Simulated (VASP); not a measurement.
# TiS2 (P-3m1) in VASP: notebook

Aim: see how the results for TiS2 move with the level of theory and the settings. Levels: PBE, PBEsol+D3(BJ). Tasks: single point, relaxation of cell and atoms.

Everything below comes from runs of VASP 6.6.1. Logs are shortened: lines on timing, memory, paths and dates and some standing lists are left out, and cuts for length are marked.

## (1) The cell of the first run

Symmetry: P-3m1, No. 164, trigonal system. Conventional cell: a = 3.412 Å, b = 3.412 Å, c = 5.695 Å, α = 90.00°, β = 90.00°, γ = 120.00°. Within 3.2 Å of Ti (site symmetry -3m) lie 6 S at 2.43 Å. Within 3.2 Å of S (site symmetry 3m) lie 3 Ti at 2.43 Å.

## (2) Single point, PBE

INCAR

```
PREC     = Accurate       # precision mode
ENCUT    = 500            # plane-wave cutoff, eV
EDIFF    = 1E-6           # SCF threshold, eV
ISMEAR   = -1             # smearing method
SIGMA    = 0.03           # smearing width, eV
LREAL    = F              # projectors in reciprocal space
LASPH    = T              # aspherical terms in the spheres
NELM     = 120            # most SCF steps
ALGO     = Normal         # electronic algorithm
ISIF     = 2              # what is computed and relaxed
LWAVE    = F              # write WAVECAR
LCHARG   = T              # write CHGCAR
GGA      = PE             # functional
LELF     = T              # ELF
LVHAR    = T            
NBANDS   = 19             # bands
GGA_COMPAT= F
```

KPOINTS

```
Automatic mesh
0
Gamma
  4 4 2
```

POSCAR

```
TiS2
1.0
    3.4120000000      0.0000000000      0.0000000000
   -1.7060000000      2.9548786777      0.0000000000
    0.0000000000      0.0000000000      5.6950000000
Ti S
1 2
Direct
    0.0000000000      0.0000000000      0.0000000000
    0.6666666667      0.3333333333      0.7500000000
    0.3333333333      0.6666666667      0.2500000000
```

Potentials or basis: VASP PAW PBE potentials, release 64 (Ti_sv, S).

The run is started by

```console
$ cat potpaw_PBE.64/Ti_sv/POTCAR potpaw_PBE.64/S/POTCAR > POTCAR
$ mpirun -np 1 vasp_std > vasp.out
```

OUTCAR:

```text
PREC = Accurate
   ENCUT = 500
   EDIFF = 1E-6
   ISMEAR = -1
   LREAL = F
   LASPH = T
   NELM = 120
   ISIF = 2
   GGA = PE

 ion  position               nearest neighbor table
   1  0.000  0.000  0.000-   2 2.43   3 2.43   3 2.43   2 2.43   2 2.43   3 2.43
   2  0.667  0.333  0.750-   1 2.43   1 2.43   1 2.43
   3  0.333  0.667  0.250-   1 2.43   1 2.43   1 2.43

  LATTYP: Found a hexagonal cell.
 ALAT       =     3.4120000000
 C/A-ratio  =     1.6691090270

  Lattice vectors:

 A1 = (   3.4120000000,   0.0000000000,   0.0000000000)
 A2 = (  -1.7060000000,   2.9548786777,   0.0000000000)
 A3 = (   0.0000000000,   0.0000000000,   5.6950000000)

Analysis of symmetry for initial positions (statically):
=====================================================================
 Subroutine PRICEL returns:
 Original cell was already a primitive cell.

 Routine SETGRP: Setting up the symmetry group for a
 hexagonal supercell.

 Subroutine GETGRP returns: Found 12 space group operations
 (whereof 12 operations were pure point group operations)
 out of a pool of 24 trial point group operations.

The static configuration has the point symmetry D_3d.

Analysis of symmetry for dynamics (positions and initial velocities):
=====================================================================
 Subroutine PRICEL returns:
 Original cell was already a primitive cell.

 Routine SETGRP: Setting up the symmetry group for a
 hexagonal supercell.

 Subroutine GETGRP returns: Found 12 space group operations
 (whereof 12 operations were pure point group operations)
 out of a pool of 24 trial point group operations.

The dynamic configuration has the point symmetry D_3d.

 Subroutine INISYM returns: Found 12 space group operations
 (whereof 12 operations are pure point group operations),
 and found     1 'primitive' translations

----------------------------------------------------------------------------------------

                                     Primitive cell

  volume of cell :      57.4173

  direct lattice vectors                    reciprocal lattice vectors
     3.412000000  0.000000000  0.000000000     0.293083236  0.169211685  0.000000000
    -1.706000000  2.954878678  0.000000000     0.000000000  0.338423370  0.000000000
     0.000000000  0.000000000  5.695000000     0.000000000  0.000000000  0.175592625

  length of vectors
     3.412000000  3.412000000  5.695000000     0.338423370  0.338423370  0.175592625

  position of ions in fractional coordinates (direct lattice)
     0.000000000  0.000000000  0.000000000
     0.666666667  0.333333333  0.750000000
     0.333333333  0.666666667  0.250000000

  ion indices of the primitive-cell ions
   primitive index   ion index
                 1           1
                 2           2
                 3           3

----------------------------------------------------------------------------------------

 KPOINTS: Automatic mesh

Automatic generation of k-mesh.
 Grid dimensions read from file:
 generate k-points for:    4    4    2

 Generating k-lattice:

  Cartesian coordinates                     Fractional coordinates (reciprocal lattice)
     0.073270809  0.042302921  0.000000000     0.250000000  0.000000000  0.000000000
     0.000000000  0.084605842  0.000000000     0.000000000  0.250000000  0.000000000
     0.000000000  0.000000000  0.087796313     0.000000000  0.000000000  0.500000000

  Length of vectors
     0.084605842  0.084605842  0.087796313

  Shift w.r.t. Gamma in fractional coordinates (k-lattice)
     0.000000000  0.000000000  0.000000000

 Subroutine IBZKPT returns following result:
 ===========================================

 Found      8 irreducible k-points:

 Following reciprocal coordinates:
            Coordinates               Weight
  0.000000  0.000000  0.000000      1.000000
  0.250000  0.000000  0.000000      6.000000
  0.500000  0.000000  0.000000      3.000000
  0.250000  0.250000  0.000000      6.000000
  0.000000  0.000000  0.500000      1.000000
  0.250000  0.000000  0.500000      6.000000
  0.500000  0.000000  0.500000      3.000000
  0.250000  0.250000  0.500000      6.000000
   k-points           NKPTS =      8   k-points in BZ     NKDIM =      8   number of bands    NBANDS=     19
   number of dos      NEDOS =    301   number of ions     NIONS =      3
   total plane-waves  NPLWV =  32928
   dimension x,y,z NGX =    28 NGY =   28 NGZ =   42
   dimension x,y,z NGXF=    56 NGYF=   56 NGZF=   84
   ions per type =               1   2
   NGX,Y,Z   is equivalent  to a cutoff of  13.64, 13.64, 12.26 a.u.
   NGXF,Y,Z  is equivalent  to a cutoff of  27.29, 27.29, 24.52 a.u.
 SYSTEM =  unknown system
   PREC   = accura    normal or accurate (medium, high low for compatibility)
   ISTART =      0    job   : 0-new  1-cont  2-samecut
   ICHARG =      2    charge: 1-file 2-atom 10-const
   ISPIN  =      1    spin polarized calculation?
   LNONCOLLINEAR =      F non collinear calculations
   LSORBIT =      F    spin-orbit coupling
   LASPH  =      T    aspherical Exc in radial PAW
   ENCUT  =  500.0 eV  36.75 Ry    6.06 a.u.   6.22  6.22 10.38*2*pi/ulx,y,z
   NELM   =    120;   NELMIN=  2; NELMDL= -5     # of ELM steps
   EDIFF  = 0.1E-05   stopping-criterion for ELM
   LREAL  =      F    real-space projection
   EDIFFG = 0.1E-04   stopping-criterion for IOM
   NSW    =      0    number of steps for IOM
   IBRION =     -1    ionic relax: 0-MD 1-quasi-New 2-CG
   NFREE  =      0    steps in history (QN), initial steepest desc. (CG)
   ISIF   =      2    stress and relaxation
   ISYM   =      2    0-nonsym 1-usesym 2-fastsym
   POTIM  = 0.5000    time-step for ionic-motion
   TEBEG  =    0.0;   TEEND  =   0.0 temperature during run
   PSTRESS=    0.0 pullay stress
   NELECT =      24.0000    total number of electrons
   NUPDOWN=      -1.0000    fix difference up-down
   EMIN   =  10.00;   EMAX   =-10.00  energy-range for DOS
   EFERMI =   0.00;   METHOD = LEGACY
   ISMEAR =    -1;   SIGMA  =   0.03  broadening in eV -4-tet -1-fermi 0-gaus
   EFERMI_NEDOS =   21; number of points for ismear=-14 and -15
   IALGO  =     38    algorithm
   IMIX   =      4    mixing-type and parameters
     AMIX     =   0.40;   BMIX     =  1.00
     AMIX_MAG =   1.60;   BMIX_MAG =  1.00
  volume/ion in A,a.u.               =      19.14       129.16
  Fermi-wavevector in a.u.,A,eV,Ry     =   1.224046  2.313112 20.385458  1.498289
  Thomas-Fermi vector in A             =   2.359135
   LORBIT       =      0    0 simple, 1 ext, 2 COOP (PROOUT), +10 PAW based schemes
   GGA     = PE    functional components
   LHFCALC =     F    Hartree Fock is set to
   AEXX    =    0.0000 exact exchange contribution
   IVDW    =     0    specifies the selected vdW correction
   LEPSILON=     F    determine dielectric tensor
   LRPA    =     F    only Hartree local field effects (RPA)
 non-spin polarized calculation
  energy-cutoff  :      500.00
  volume of cell :       57.42
 maximum number of plane-waves:      1472
 NGX is ok and might be reduce to    28
   NGX = 13   NGY = 13   NGZ = 21

 number of electron      23.9999999 magnetization

 Free energy of the ion-electron system (eV)
  ---------------------------------------------------
  ext. energy  EPLUGINS =         0.00000000
  ---------------------------------------------------
  free energy    TOTEN  =       -19.80460635 eV

  energy without entropy =      -19.79871281  energy(sigma->0) =      -19.80165958

 E-fermi :   5.4193     XC(G=0): -10.0961

 val. band max:        5.4004288599   @ k =   0.0000   0.0000   0.0000
 cond. band min:       5.4957792176   @ k =   0.0000   0.0000   0.0000
 fundamental gap:      0.0953503578
 Fermi energy:         5.4192721305

 k-point     1 :       0.0000    0.0000    0.0000
  band No.  band energies     occupation
      1     -52.2148      2.00000
      2     -28.4471      2.00000
      3     -28.3910      2.00000
      4     -28.3910      2.00000
      5      -8.3159      2.00000
      6      -6.6416      2.00000
[... 11 lines left out ...]
     18      11.5101      0.00000
     19      12.2967      0.00000

 k-point     2 :       0.2500    0.0000    0.0000
  band No.  band energies     occupation
      1     -52.2089      2.00000
      2     -28.4551      2.00000
      3     -28.4343      2.00000
      4     -28.4056      2.00000
      5      -7.6461      2.00000
      6      -6.5157      2.00000
[... 11 lines left out ...]
     18      12.9654      0.00000
     19      13.8168      0.00000

 k-point     3 :       0.5000    0.0000    0.0000
  band No.  band energies     occupation
      1     -52.2031      2.00000
      2     -28.5181      2.00000
      3     -28.4218      2.00000
      4     -28.4201      2.00000
      5      -6.6070      2.00000
      6      -6.5638      2.00000
[... 11 lines left out ...]
     18      12.2208      0.00000
     19      12.7640      0.00000

 k-point     4 :       0.2500    0.2500    0.0000
  band No.  band energies     occupation
      1     -52.2031      2.00000
      2     -28.4937      2.00000
      3     -28.4449      2.00000
      4     -28.4218      2.00000
      5      -6.7623      2.00000
      6      -6.4150      2.00000
[... 11 lines left out ...]
     18      12.5245      0.00000
     19      14.4414      0.00000

 k-point     5 :       0.0000    0.0000    0.5000
  band No.  band energies     occupation
      1     -52.2149      2.00000
      2     -28.4472      2.00000
      3     -28.3910      2.00000
      4     -28.3910      2.00000
      5      -7.9372      2.00000
      6      -7.2331      2.00000
[... 11 lines left out ...]
     18      12.0059      0.00000
     19      13.7036      0.00000

 k-point     6 :       0.2500    0.0000    0.5000
  band No.  band energies     occupation
      1     -52.2090      2.00000
      2     -28.4551      2.00000
      3     -28.4344      2.00000
      4     -28.4056      2.00000
      5      -7.3135      2.00000
      6      -6.9462      2.00000
[... 11 lines left out ...]
     18      12.8185      0.00000
     19      13.4812      0.00000

 k-point     7 :       0.5000    0.0000    0.5000
  band No.  band energies     occupation
      1     -52.2030      2.00000
      2     -28.5181      2.00000
      3     -28.4218      2.00000
      4     -28.4201      2.00000
      5      -6.7463      2.00000
      6      -6.3919      2.00000
[... 11 lines left out ...]
     18      11.1237      0.00000
     19      12.2334      0.00000

 k-point     8 :       0.2500    0.2500    0.5000
  band No.  band energies     occupation
      1     -52.2031      2.00000
      2     -28.4937      2.00000
      3     -28.4449      2.00000
      4     -28.4218      2.00000
      5      -6.6005      2.00000
      6      -6.5748      2.00000
[... 11 lines left out ...]
     18      13.1061      0.00000
     19      13.2101      0.00000

------------------------ aborting loop because EDIFF is reached ----------------------------------------

  FORCE on cell =-STRESS in cart. coord.  units (eV):
  Direction    XX          YY          ZZ          XY          YZ          ZX
  --------------------------------------------------------------------------------------
  -------------------------------------------------------------------------------------
  Total        0.0354809      0.0354809      0.4669487     -0.0000000      0.0000000      0.0000000
  in kB        0.9900630      0.9900630     13.0297885     -0.0000000      0.0000000      0.0000000
  external PRESSURE =       5.0033049 kB  Pullay stress =       0.0000000 kB

 VOLUME and BASIS-vectors are now :
 -----------------------------------------------------------------------------
  energy-cutoff  :      500.00
  volume of cell :       57.42
      direct lattice vectors                 reciprocal lattice vectors
     3.412000000  0.000000000  0.000000000     0.293083236  0.169211685  0.000000000
    -1.706000000  2.954878678  0.000000000     0.000000000  0.338423370  0.000000000
     0.000000000  0.000000000  5.695000000     0.000000000  0.000000000  0.175592625

 POSITION                                       TOTAL-FORCE (eV/Angst)
 -----------------------------------------------------------------------------------
      0.00000      0.00000      0.00000         0.000000      0.000000      0.000000
      1.70600      0.98496      4.27125        -0.000000      0.000000      0.045844
     -0.00000      1.96992      1.42375         0.000000     -0.000000     -0.045844
 -----------------------------------------------------------------------------------
    total drift:                               -0.000000     -0.000000     -0.000000

  FREE ENERGIE OF THE ION-ELECTRON SYSTEM (eV)
  ---------------------------------------------------
  free  energy   TOTEN  =       -19.8046063505 eV

  energy  without entropy=      -19.7987128146  energy(sigma->0) =      -19.80165958
```

Wall time 25 s (1 thread of AMD EPYC 7R13, shared host); peak memory 0.14 GiB.

What came out:

- Free energy: -19.8046 eV
- Pressure: 0.5 GPa
- Largest force: 0.046 eV/Å
- Band gap on the k mesh: zero (band 12 reaches 5.50 eV, above the bottom of band 13 at 5.39 eV)

Forces on the atoms (eV/Å):
```
Ti   0.000  0.000  0.000
S    0.000  0.000  0.046
S    0.000  0.000 -0.046
```

Caveat: the k points lie up to 0.55 Å⁻¹ apart.

## (3) Single point, PBEsol+D3(BJ), non-collinear spin, zero start, spin-orbit coupling (volume scaled by 0.8)

INCAR

```
SYSTEM = TiS2
ALGO = Normal ; EDIFF = 1E-6
ENCUT = 500 ; GGA = PS
GGA_COMPAT = .FALSE. ; ISIF = 2
ISMEAR = -1 ; IVDW = 12
LASPH = .TRUE. ; LCHARG = .FALSE.
LMAXMIX = 4 ; LNONCOLLINEAR = .TRUE.
LORBIT = 11 ; LORBMOM = .TRUE.
LREAL = .FALSE. ; LSORBIT = .TRUE.
LWAVE = .FALSE. ; MAGMOM = 0 0 0 0 0 0 0 0 0
NBANDS = 37 ; NELM = 200
PREC = Accurate ; SIGMA = 0.05
```

KPOINTS

```
k-points
0
G
  7 7 4
  0 0 0
```

POSCAR

```
TiS2
1.0
    3.2910398214      0.0000000000      0.0000000000
   -1.6455199107      2.8501240902      0.0000000000
    0.0000000000      0.0000000000      5.3509501792
Ti S
1 2
Direct
    0.0000000000      0.0000000000      0.0000000000
    0.6666666667      0.3333333333      0.7309845744
    0.3333333333      0.6666666667      0.2690154256
```

Potentials or basis: VASP PAW PBE potentials, release 64 (Ti_sv, S).

The run is started by

```console
$ cat potpaw_PBE.64/Ti_sv/POTCAR potpaw_PBE.64/S/POTCAR > POTCAR
$ mpirun -np 1 vasp_ncl > vasp.out
```

Run time: 99 s. Hardware: 1 thread of AMD EPYC 7R43 (Zen 3), shared host; peak memory 0.27 GiB.

Results (log left out):

* Free energy: -22.2361 eV
* Pressure: 0.0 GPa
* Largest force: 0.006 eV/Å
* Net moment: 0.00 μB per cell
* Valence electrons inside the program's atomic spheres: Ti 10.32; S 3.71
* Dispersion energy per atom: -0.382 eV

Forces in eV/Å, atoms in the order of the input:
```
Ti   0.000  0.000  0.000
S    0.000  0.000 -0.006
S    0.000  0.000  0.006
```

Stress tensor (GPa, compression positive):
```
-0.01  0.00  0.00
 0.00 -0.01  0.00
 0.00  0.00  0.06
```

Moments on the atoms (μB; x, y, z):
```
Ti  0.00 0.00 0.00
S   0.00 0.00 0.00
S   0.00 0.00 0.00
```

Caveat: the PAW data sets were made with another functional, which shifts forces and pressure a little.

(Continued in part 2 of 2.)
